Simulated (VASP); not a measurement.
# CaO3 (P6/mmm) in VASP: single point with PBE

Aim: the single point of CaO3 with PBE.

Everything below comes from runs of VASP 6.6.1. Logs are shortened: lines on timing, memory, paths and dates and some standing lists are left out, and cuts for length are marked.

**1. The cell of the first run**

It takes space group P6/mmm (No. 191, hexagonal). Conventional cell: a = 3.974 Å, b = 3.974 Å, c = 3.586 Å, α = 90.00°, β = 90.00°, γ = 120.00°. Within 2.6 Å of Ca (site symmetry 6/mmm) lie 6 O at 1.99 Å. O (site symmetry mmm) has 4 O at 1.99 Å and 2 Ca at 1.99 Å within 2.6 Å.

The cell was generated, and may not be a known phase.

**2. Single point, PBE**

INCAR

```
PREC     = Accurate       # precision mode
ENCUT    = 600            # plane-wave cutoff, eV
EDIFF    = 1E-6           # SCF threshold, eV
ISMEAR   = 0              # smearing method
SIGMA    = 0.1            # smearing width, eV
LREAL    = F              # projectors in reciprocal space
LASPH    = T              # aspherical terms in the spheres
NELM     = 120            # most SCF steps
ALGO     = Normal         # electronic algorithm
ISIF     = 2              # what is computed and relaxed
LWAVE    = F              # write WAVECAR
LCHARG   = F              # write CHGCAR
GGA      = PE             # functional
NBANDS   = 22             # bands
GGA_COMPAT= F
```

KPOINTS

```
regular mesh
0
Gamma
  6 6 6
```

POSCAR

```
CaO3
1.0
    3.9741453900      0.0000000000      0.0000000000
   -1.9870726900      3.4417108600      0.0000000000
    0.0000000000      0.0000000000      3.5855381400
Ca O
1 3
Direct
    0.0000000000      0.0000000000      0.0000000000
    0.5000000000      0.0000000000      0.0000000000
    0.0000000000      0.5000000000      0.0000000000
    0.5000000000      0.5000000000      0.0000000000
```

Potentials or basis: VASP PAW PBE potentials, release 64 (Ca_sv, O).

The run is started by

```console
> cat potpaw_PBE.64/Ca_sv/POTCAR potpaw_PBE.64/O/POTCAR > POTCAR
> mpirun -np 1 vasp_std > vasp.out
```

OUTCAR:

```text
PREC = Accurate
   ENCUT = 600
   EDIFF = 1E-6
   ISMEAR = 0
   LREAL = F
   LASPH = T
   NELM = 120
   ISIF = 2
   GGA = PE

 ion  position               nearest neighbor table
   1  0.000  0.000  0.000-   3 1.99   3 1.99   4 1.99   4 1.99   2 1.99   2 1.99
   2  0.500  0.000  0.000-   1 1.99   1 1.99
   3  0.000  0.500  0.000-   1 1.99   1 1.99
   4  0.500  0.500  0.000-   1 1.99   1 1.99

  LATTYP: Found a hexagonal cell.
 ALAT       =     3.9741453900
 C/A-ratio  =     0.9022161467

  Lattice vectors:

 A1 = (   3.9741453900,   0.0000000000,   0.0000000000)
 A2 = (  -1.9870726900,   3.4417108600,   0.0000000000)
 A3 = (   0.0000000000,   0.0000000000,   3.5855381400)

Analysis of symmetry for initial positions (statically):
=====================================================================
 Subroutine PRICEL returns:
 Original cell was already a primitive cell.

 Routine SETGRP: Setting up the symmetry group for a
 hexagonal supercell.

 Subroutine GETGRP returns: Found 24 space group operations
 (whereof 24 operations were pure point group operations)
 out of a pool of 24 trial point group operations.

The static configuration has the point symmetry D_6h.

Analysis of symmetry for dynamics (positions and initial velocities):
=====================================================================
 Subroutine PRICEL returns:
 Original cell was already a primitive cell.

 Routine SETGRP: Setting up the symmetry group for a
 hexagonal supercell.

 Subroutine GETGRP returns: Found 24 space group operations
 (whereof 24 operations were pure point group operations)
 out of a pool of 24 trial point group operations.

The dynamic configuration has the point symmetry D_6h.

 Subroutine INISYM returns: Found 24 space group operations
 (whereof 24 operations are pure point group operations),
 and found     1 'primitive' translations

----------------------------------------------------------------------------------------

                                     Primitive cell

  volume of cell :      49.0425

  direct lattice vectors                    reciprocal lattice vectors
     3.974145390  0.000000000  0.000000000     0.251626426  0.145276585  0.000000000
    -1.987072690  3.441710860  0.000000000     0.000000000  0.290553170  0.000000000
     0.000000000  0.000000000  3.585538140     0.000000000  0.000000000  0.278898163

  length of vectors
     3.974145390  3.974145382  3.585538140     0.290553169  0.290553170  0.278898163

  position of ions in fractional coordinates (direct lattice)
     0.000000000  0.000000000  0.000000000
     0.500000000  0.000000000  0.000000000
     0.000000000  0.500000000  0.000000000
     0.500000000  0.500000000  0.000000000

  ion indices of the primitive-cell ions
   primitive index   ion index
                 1           1
                 2           2
                 3           3
                 4           4

----------------------------------------------------------------------------------------

 KPOINTS: regular mesh

Automatic generation of k-mesh.
 Grid dimensions read from file:
 generate k-points for:    6    6    6

 Generating k-lattice:

  Cartesian coordinates                     Fractional coordinates (reciprocal lattice)
     0.041937738  0.024212764  0.000000000     0.166666667  0.000000000  0.000000000
     0.000000000  0.048425528  0.000000000     0.000000000  0.166666667  0.000000000
     0.000000000  0.000000000  0.046483027     0.000000000  0.000000000  0.166666667

  Length of vectors
     0.048425528  0.048425528  0.046483027

  Shift w.r.t. Gamma in fractional coordinates (k-lattice)
     0.000000000  0.000000000  0.000000000

 Subroutine IBZKPT returns following result:
 ===========================================

 Found     28 irreducible k-points:

 Following reciprocal coordinates:
            Coordinates               Weight
  0.000000  0.000000  0.000000      1.000000
  0.166667  0.000000  0.000000      6.000000
  0.333333 -0.000000  0.000000      6.000000
  0.500000 -0.000000  0.000000      3.000000
  0.166667  0.166667  0.000000      6.000000
  0.333333  0.166667  0.000000     12.000000
[... 16 lines left out ...]
  0.166667  0.000000  0.500000      6.000000
  0.333333 -0.000000  0.500000      6.000000
 [... further k-points ...]
   k-points           NKPTS =     28   k-points in BZ     NKDIM =     28   number of bands    NBANDS=     22
   number of dos      NEDOS =    301   number of ions     NIONS =      4
   total plane-waves  NPLWV =  30720
   dimension x,y,z NGX =    32 NGY =   32 NGZ =   30
   dimension x,y,z NGXF=    64 NGYF=   64 NGZF=   60
   ions per type =               1   3
   NGX,Y,Z   is equivalent  to a cutoff of  13.39, 13.39, 13.91 a.u.
   NGXF,Y,Z  is equivalent  to a cutoff of  26.77, 26.77, 27.82 a.u.
 SYSTEM =  unknown system
   PREC   = accura    normal or accurate (medium, high low for compatibility)
   ISTART =      0    job   : 0-new  1-cont  2-samecut
   ICHARG =      2    charge: 1-file 2-atom 10-const
   ISPIN  =      1    spin polarized calculation?
   LNONCOLLINEAR =      F non collinear calculations
   LSORBIT =      F    spin-orbit coupling
   LASPH  =      T    aspherical Exc in radial PAW
   ENCUT  =  600.0 eV  44.10 Ry    6.64 a.u.   7.94  7.94  7.16*2*pi/ulx,y,z
   NELM   =    120;   NELMIN=  2; NELMDL= -5     # of ELM steps
   EDIFF  = 0.1E-05   stopping-criterion for ELM
   LREAL  =      F    real-space projection
   EDIFFG = 0.1E-04   stopping-criterion for IOM
   NSW    =      0    number of steps for IOM
   IBRION =     -1    ionic relax: 0-MD 1-quasi-New 2-CG
   NFREE  =      0    steps in history (QN), initial steepest desc. (CG)
   ISIF   =      2    stress and relaxation
   ISYM   =      2    0-nonsym 1-usesym 2-fastsym
   POTIM  = 0.5000    time-step for ionic-motion
   TEBEG  =    0.0;   TEEND  =   0.0 temperature during run
   PSTRESS=    0.0 pullay stress
   NELECT =      28.0000    total number of electrons
   NUPDOWN=      -1.0000    fix difference up-down
   EMIN   =  10.00;   EMAX   =-10.00  energy-range for DOS
   EFERMI =   0.00;   METHOD = LEGACY
   ISMEAR =     0;   SIGMA  =   0.10  broadening in eV -4-tet -1-fermi 0-gaus
   EFERMI_NEDOS =   21; number of points for ismear=-14 and -15
   IALGO  =     38    algorithm
   IMIX   =      4    mixing-type and parameters
     AMIX     =   0.40;   BMIX     =  1.00
     AMIX_MAG =   1.60;   BMIX_MAG =  1.00
  volume/ion in A,a.u.               =      12.26        82.74
  Fermi-wavevector in a.u.,A,eV,Ry     =   1.358115  2.566466 25.095640  1.844478
  Thomas-Fermi vector in A             =   2.484976
   LORBIT       =      0    0 simple, 1 ext, 2 COOP (PROOUT), +10 PAW based schemes
   GGA     = PE    functional components
   LHFCALC =     F    Hartree Fock is set to
   AEXX    =    0.0000 exact exchange contribution
   IVDW    =     0    specifies the selected vdW correction
   LEPSILON=     F    determine dielectric tensor
   LRPA    =     F    only Hartree local field effects (RPA)
 non-spin polarized calculation
 Gauss-broadening in eV      SIGMA  =   0.10
  energy-cutoff  :      600.00
  volume of cell :       49.04
 maximum number of plane-waves:      1648
 NGX is ok and might be reduce to    32

 number of electron      28.0000007 magnetization

 Free energy of the ion-electron system (eV)
  ---------------------------------------------------
  ext. energy  EPLUGINS =         0.00000000
  ---------------------------------------------------
  free energy    TOTEN  =       -15.59265821 eV

  energy without entropy =      -15.57874661  energy(sigma->0) =      -15.58570241

 E-fermi :   0.9726     XC(G=0):  -9.6593

 val. band max:        0.8927183352   @ k =   0.3333   0.3333   0.0000
 cond. band min:       1.0251374587   @ k =   0.3333   0.1667   0.0000
 fundamental gap:      0.1324191235
 Fermi energy:         0.9726294415

 k-point     1 :       0.0000    0.0000    0.0000
  band No.  band energies     occupation
      1     -35.3010      2.00000
      2     -18.5646      2.00000
      3     -17.1907      2.00000
      4     -17.1907      2.00000
      5     -16.4053      2.00000
      6     -14.5514      2.00000
[... 14 lines left out ...]
     21      11.9561      0.00000
     22      12.3933      0.00000

 k-point     2 :       0.1667    0.0000    0.0000
  band No.  band energies     occupation
      1     -35.2870      2.00000
      2     -19.2064      2.00000
      3     -17.4845      2.00000
      4     -16.6386      2.00000
      5     -16.3932      2.00000
      6     -14.4022      2.00000
[... 14 lines left out ...]
     21      12.2464      0.00000
     22      12.8314      0.00000

 k-point     3 :       0.3333   -0.0000    0.0000
  band No.  band energies     occupation
      1     -35.2588      2.00000
      2     -19.9243      2.00000
      3     -17.9086      2.00000
      4     -16.4131      2.00000
      5     -16.3688      2.00000
      6     -13.6418      2.00000
[... 14 lines left out ...]
     21      12.5959      0.00000
     22      14.3857      0.00000

 k-point     4 :       0.5000   -0.0000    0.0000
  band No.  band energies     occupation
      1     -35.2446      2.00000
      2     -20.1897      2.00000
      3     -18.0772      2.00000
      4     -16.4591      2.00000
      5     -16.3566      2.00000
      6     -13.1035      2.00000
[... 14 lines left out ...]
     21      12.6771      0.00000
     22      14.4905      0.00000

 k-point     5 :       0.1667    0.1667    0.0000
  band No.  band energies     occupation
      1     -35.2659      2.00000
      2     -19.7055      2.00000
      3     -18.1312      2.00000
      4     -16.3749      2.00000
      5     -15.9079      2.00000
      6     -14.2763      2.00000
[... 417 lines left out ...]
 k-point    22 :       0.0000    0.0000    0.5000
  band No.  band energies     occupation
      1     -35.2841      2.00000
      2     -18.5042      2.00000
      3     -17.1708      2.00000
      4     -17.1708      2.00000
      5     -16.6117      2.00000
      6     -14.5168      2.00000
[... 14 lines left out ...]
     21      12.0608      0.00000
     22      12.0608      0.00000

 k-point    23 :       0.1667    0.0000    0.5000
  band No.  band energies     occupation
      1     -35.2703      2.00000
      2     -19.1560      2.00000
      3     -17.4612      2.00000
      4     -16.6045      2.00000
      5     -16.5964      2.00000
      6     -14.3704      2.00000
[... 14 lines left out ...]
     21      12.4088      0.00000
     22      12.9499      0.00000

 k-point    24 :       0.3333   -0.0000    0.5000
  band No.  band energies     occupation
      1     -35.2424      2.00000
      2     -19.8771      2.00000
      3     -17.8817      2.00000
      4     -16.5657      2.00000
      5     -16.3672      2.00000
      6     -13.6177      2.00000
[... 14 lines left out ...]
     21      13.0437      0.00000
     22      14.5752      0.00000

 [... further k-points ...]
[... 5 lines left out ...]
  --------------------------------------------------------------------------------------
  -------------------------------------------------------------------------------------
  Total       21.7360362     21.7360361      1.1426717      0.0000000      0.0000000      0.0000000
  in kB      710.0982633    710.0982608     37.3301376      0.0000010      0.0000000      0.0000000
  external PRESSURE =     485.8422206 kB  Pullay stress =       0.0000000 kB

 VOLUME and BASIS-vectors are now :
 -----------------------------------------------------------------------------
  energy-cutoff  :      600.00
  volume of cell :       49.04
      direct lattice vectors                 reciprocal lattice vectors
     3.974145390  0.000000000  0.000000000     0.251626426  0.145276585  0.000000000
    -1.987072690  3.441710860  0.000000000     0.000000000  0.290553170  0.000000000
     0.000000000  0.000000000  3.585538140     0.000000000  0.000000000  0.278898163

 POSITION                                       TOTAL-FORCE (eV/Angst)
 -----------------------------------------------------------------------------------
      0.00000      0.00000      0.00000        -0.000000      0.000000      0.000000
      1.98707      0.00000      0.00000        -0.000000      0.000000      0.000000
     -0.99354      1.72086      0.00000         0.000000      0.000000      0.000000
      0.99354      1.72086      0.00000         0.000000      0.000000      0.000000
 -----------------------------------------------------------------------------------
    total drift:                                0.000000      0.000000     -0.000000

  FREE ENERGIE OF THE ION-ELECTRON SYSTEM (eV)
  ---------------------------------------------------
  free  energy   TOTEN  =       -15.5926582115 eV

  energy  without entropy=      -15.5787466138  energy(sigma->0) =      -15.58570241
```

It took 24 s on 1 thread of Intel Xeon 8481C, shared host; peak memory 0.19 GiB.

Results:

- Free energy: -15.5927 eV
- Pressure: 48.6 GPa
- Band gap on the k mesh: zero (bands 14 and 15 overlap by 1.64 eV)

Stress tensor (GPa, compression positive):
```
71.01  0.00  0.00
 0.00 71.01  0.00
 0.00  0.00  3.73
```

Caveat: the stress differs along the axes, from 4 to 71 GPa.

The gap in the log of VASP goes by the Fermi energy; the results here count the filled bands.